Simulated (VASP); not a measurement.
Input of a VASP 6.6.1 run:

Contents of INCAR:

```
PREC = Accurate ; ENCUT = 600
EDIFF = 1E-8 ; ISMEAR = -1
SIGMA = 0.05 ; LREAL = False
LASPH = True ; NELM = 80
ALGO = Normal ; ISIF = 3
LWAVE = False ; LCHARG = False
GGA = PE ; NBANDS = 13
IBRION = 6 ; NFREE = 2
POTIM = 0.015 ; NSW = 1
```

File KPOINTS:

```
Automatic mesh
0
Gamma
  9 9 9
```

The input POSCAR:

```
Ge
1.0
   -1.6084200000      1.6084200000      1.8731800000
    1.6084200000     -1.6084200000      1.8731800000
    1.6084200000      1.6084200000     -1.8731800000
Ge
1
Direct
    0.5000000000      0.5000000000      0.0000000000
```

Potentials or basis: VASP PAW PBE potentials, release 64 (Ge_d).

Command:

```bash
$ cat potpaw_PBE.64/Ge_d/POTCAR > POTCAR
$ mpirun -np 1 vasp_std > vasp.out
```

(1) Estimate the Voigt bulk modulus.

Answers

(1) 60 GPa.

Caveat: the elastic tensor has a negative eigenvalue, so either the cell is unstable as it stands or the mesh is too thin.

The PBE elastic-constant run behind this took 4.9 min (wall time) on one MPI rank of AMD EPYC 7R13 (Zen 3). The host was shared with other jobs.
